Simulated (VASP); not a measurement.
Set up this calculation in VASP 6.6.1, as the native input.

```yaml
Task: single point
Functional: PBEsol
Potentials_or_basis: VASP PAW PBE potentials, release 64 (Bi_d, As, P)
Cutoff: 520 eV
k_mesh: 4 × 4 × 4
Occupations: fermi-dirac, width 0.03 eV
Spin: no spin polarisation
Dipole_correction: no
Further_INCAR_settings: ALGO = Normal; EDIFF = 1e-06; NBANDS = 35
```

The structure of BiAs3P4 lies in POSCAR:

```
BiAs3P4
1.0
    6.1945248410      0.0000000000      0.0000000000
    0.0000000000      6.1945248410      0.0000000000
    0.0000000000      0.0000000000      6.1945248410
Bi As P
1 3 4
Direct
    0.0000000000      0.0000000000      0.0000000000
    0.0000000000      0.5000000000      0.0000000000
    0.0000000000      0.0000000000      0.5000000000
    0.5000000000      0.0000000000      0.0000000000
    0.7570384544      0.2429615456      0.7570384544
    0.2429615456      0.7570384544      0.7570384544
    0.7570384544      0.7570384544      0.2429615456
    0.2429615456      0.2429615456      0.2429615456
```

One way to write it, as run:

INCAR

```
SYSTEM = BiAs3P4
PREC     = Accurate       ! precision mode
ENCUT    = 520            ! plane-wave cutoff, eV
EDIFF    = 1E-6           ! SCF threshold, eV
ISMEAR   = -1             ! smearing method
SIGMA    = 0.03           ! smearing width, eV
LREAL    = .False.        ! projectors in reciprocal space
LASPH    = .True.         ! aspherical terms in the spheres
NELM     = 60             ! most SCF steps
ALGO     = Normal         ! electronic algorithm
ISIF     = 2              ! what is computed and relaxed
LWAVE    = .False.        ! write WAVECAR
LCHARG   = .True.         ! write CHGCAR
GGA      = PS             ! functional
LELF     = .True.         ! ELF
LVHAR    = .True.       
NBANDS   = 35             ! bands
```

KPOINTS

```
regular mesh
0
Gamma
  4 4 4
  0 0 0
```

Potentials or basis: VASP PAW PBE potentials, release 64 (Bi_d, As, P).

Launch:

```sh
$ cat potpaw_PBE.64/Bi_d/POTCAR potpaw_PBE.64/As/POTCAR potpaw_PBE.64/P/POTCAR > POTCAR
$ mpirun -np 1 vasp_std > vasp.out
```

It gave:

```json
{
  "Pressure": "0.1 GPa",
  "Largest force": "0.003 eV/Å",
  "Band gap on the k mesh": "zero (bands 25 and 26 overlap by 0.99 eV)"
}
```

Caveat: the PAW data sets were made with another functional, which shifts forces and pressure a little; spin-orbit coupling is left out, which moves the levels of the heavy elements.

Wall time 2.5 min on 1 thread of Intel Xeon 8481C, on a shared host, peak memory 0.35 GiB.
